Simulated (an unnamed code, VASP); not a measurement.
**InSe in VASP and in the unnamed code**

```
In Se
1.0
     5.93870   -2.06654    0.00955
     5.93870    2.06654    0.00955
    -1.61167    0.00000    4.21415
In Se
2 2
Direct
  0.88426 0.88426 0.01602
  0.11574 0.11574 0.98398
  0.65242 0.65242 0.63354
  0.34758 0.34758 0.36646
```

Alike in both runs: task relaxation of cell and atoms; functional PBE; dispersion D3(BJ); k mesh 6 × 6 × 6; occupations gaussian, width 0.02 eV; no spin polarisation.

|  | VASP | unnamed code |
| --- | --- | --- |
| version | VASP 6.6.1 | unnamed code |
| potentials or method | VASP PAW PBE potentials, release 64 (In_d, Se) | scalar-relativistic, plane waves, PAW |
| plane-wave cutoff (eV) | 600 | 420 |
| valence electrons in the cell | 38 | 58 |

The unnamed code gave:

- gap on the k mesh at the Fermi level, each at its own relaxed structure (eV): 0.70
- relaxed volume (Å³/atom): 25.84
- relaxed length of the cell vector where the two differ most in proportion (Å): 4.492

Task: What did VASP give for the same quantities?

Result: gap on the k mesh at the Fermi level, each at its own relaxed structure (eV): 0.67; relaxed volume (Å³/atom): 25.88; relaxed length of the cell vector where the two differ most in proportion (Å): 4.498.

VASP's potentials hold 38 valence electrons a cell and the unnamed code's 58, so a difference there can come from the potentials and not from the codes.

Time and hardware:

|  | VASP | unnamed code |
| --- | --- | --- |
| wall time | not given | 38 s |
| run on | 1 core | 2 threads |
| processor | Intel Xeon 6975P-C (Granite Rapids) | Arm Neoverse V1 |
| launch command | `mpirun -np 1 vasp_std > vasp.out` | `dft run input.yaml --threads 2 --pin off --max-ram 5120MiB --backend cpu --events-out ev --progress --plain --runs-dir out` |

Each run was timed once on a shared host, so it is rough. The unnamed code's time covers its whole relaxation, of 4 steps. The unnamed code was a development build. These times show the scale of the cost.
